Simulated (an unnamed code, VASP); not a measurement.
**One calculation of Cl, two programs**

The input INCAR:

```
SYSTEM = Cl
PREC = Accurate ; ENCUT = 500
EDIFF = 1E-7 ; ISMEAR = 0
SIGMA = 0.02 ; LREAL = .False.
LASPH = .True. ; NELM = 120
ALGO = Normal ; ISIF = 3
LWAVE = .False. ; LCHARG = .False.
GGA = PS ; IBRION = 2
NSW = 100 ; EDIFFG = -0.01
GGA_COMPAT = .False. ; NELMIN = 4
```

File KPOINTS:

```
Automatic mesh
0
Gamma
  9 9 4
  0 0 0
```

File POSCAR:

```
Cl
1.0
    4.0211986744      0.0000000000      0.0000000000
   -2.0105993372      3.4824602057      0.0000000000
    0.0000000000      0.0000000000      8.8082955640
Cl
4
Direct
    0.3333333333      0.6666666667      0.3637534103
    0.6666666667      0.3333333333      0.8637534103
    0.6666666667      0.3333333333      0.6362465897
    0.3333333333      0.6666666667      0.1362465897
```

Input for the unnamed code:

```yaml
crystal:
  lattice:
    - [4.0211986744, 0.0, 0.0]
    - [-2.0105993372, 3.4824602057, 0.0]
    - [0.0, 0.0, 8.808295564]
  atoms:
    - { symbol: Cl, position: [0.3333333333, 0.6666666667, 0.3637534103] }
    - { symbol: Cl, position: [0.6666666667, 0.3333333333, 0.8637534103] }
    - { symbol: Cl, position: [0.6666666667, 0.3333333333, 0.6362465897] }
    - { symbol: Cl, position: [0.3333333333, 0.6666666667, 0.1362465897] }
basis:
  ecutwfc: 420
kpoints:
  mp_grid: { grid: [9, 9, 4] }
hamiltonian:
  xc: pbesol
scf:
  occupations: { method: gaussian, width: 0.02 }
output:
  forces: true
  stress: true
  eigenvalues: true
relax:
  adjacent_minimum: "off"
  f_tol: 0.01
  max_steps: 80
  cell: { stress_tol: 0.05 }
```

Alike in both runs: task relaxation of cell and atoms; functional PBEsol; k mesh 9 × 9 × 4; occupations gaussian, width 0.02 eV; no spin polarisation.

|  | VASP | unnamed code |
| --- | --- | --- |
| version | VASP 6.6.1 | unnamed code |
| potentials or method | VASP PAW PBE potentials, release 64 (Cl) | scalar-relativistic, plane waves, PAW |
| plane-wave cutoff (eV) | 500 | 420 |
| valence electrons in the cell | 28 | 28 |

|  | VASP | unnamed code | unnamed code less VASP |
| --- | --- | --- | --- |
| gap on the k mesh at the Fermi level, each at its own relaxed structure (eV) | 1.68 | 1.58 | -0.102 |
| relaxed volume (Å³/atom) | 30.76 | 30.84 | +0.078 |
| relaxed length of the cell vector where the two differ most in proportion (Å) | 8.788 | 8.808 | +0.0199 |

VASP's potentials were made for PBE, not for PBEsol.
